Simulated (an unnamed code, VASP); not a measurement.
# GaN: VASP beside the unnamed code

File POSCAR:

```
GaN
1.0
   -0.0212960052      2.1085153689      2.1085153689
    2.1085153689     -0.0212960052      2.1085153689
    2.0872193637      2.0872193637      0.0000000000
Ga N
1 1
Direct
    0.5000000000      0.5000000000      0.5000000000
    0.0000000000      0.0000000000      0.0000000000
```

INCAR.step1

```
ALGO = Normal ; EDIFF = 1E-5
ENCUT = 1460 ; GGA = PE
GGA_COMPAT = F ; ISMEAR = 0
LASPH = T ; LCHARG = F
LREAL = F ; LWAVE = T
NBANDS = 16 ; NELM = 120
PREC = Accurate ; SIGMA = 0.01
```

Contents of INCAR.step2:

```
ALGO = Normal ; EDIFF = 1E-6
ENCUT = 1460 ; GGA_COMPAT = F
ISIF = 2 ; ISMEAR = 0
ISTART = 1 ; LASPH = T
LCHARG = F ; LMIXTAU = T
LREAL = F ; LWAVE = F
METAGGA = R2SCAN ; NBANDS = 16
NELM = 120 ; PREC = Accurate
SIGMA = 0.01
```

File KPOINTS:

```
k-points
0
Gamma
  10 10 10
```

Input for the unnamed code:

```yaml
crystal:
  lattice:
    - [-0.0212960052, 2.1085153689, 2.1085153689]
    - [2.1085153689, -0.0212960052, 2.1085153689]
    - [2.0872193637, 2.0872193637, 0.0]
  atoms:
    - { symbol: Ga, position: [0.5, 0.5, 0.5] }
    - { symbol: "N", position: [0.0, 0.0, 0.0] }
kpoints:
  mp_grid: { grid: [10, 10, 10] }
  band_path:
    path:
      - [0.0, 0.0, 0.0]
      - [0.5, 0.0, 0.5]
      - [0.625, 0.25, 0.625]
      - [0.375, 0.375, 0.75]
      - [0.5, 0.5, 0.5]
      - [0.5, 0.25, 0.75]
      - [0.174479, -0.174479, 0.0]
      - [0.5, 0.5, 0.0]
    npoints: 1
hamiltonian:
  xc: r2scan
scf:
  occupations: { method: fixed }
  n_extra_bands: 4
output:
  forces: true
  stress: true
  eigenvalues: true
```

Change from the starting cell: shear_xy strain -2.0%.

Alike in both runs: task single point; functional r2SCAN; k mesh 10 × 10 × 10; no spin polarisation.

```csv
,VASP,unnamed code
version,VASP 6.6.1,unnamed code
potentials or method,"VASP PAW PBE potentials, release 64 (Ga_d, N_h)","plane waves, PAW"
plane-wave cutoff (eV),1460,500
occupations,"gaussian, width 0.01 eV",fixed
valence electrons in the cell,18,18
```

The unnamed code gave:

```
gap on the k mesh at the Fermi level (eV)                     : 1.10
pressure (GPa)                                                : 0.0
traceless stress, the component that is largest in VASP (GPa) : 4.75
```

Which values does VASP return?

gap on the k mesh at the Fermi level (eV): 1.08; pressure (GPa): 1.1; traceless stress, the component that is largest in VASP (GPa): 4.73.

VASP's potentials were made for PBE, not for r2SCAN.

Time and hardware:

- unnamed code: 2.3 s of wall time on 4 threads of an Arm Neoverse V1, started by `dft run input.yaml --threads 4 --pin off --max-ram 4608MiB --backend cpu --events-out ev --progress --plain --runs-dir out`.

Each run was timed once on a host shared with other jobs, which can slow it. A run may also have computed things that aren't shown. The unnamed code was a development build.
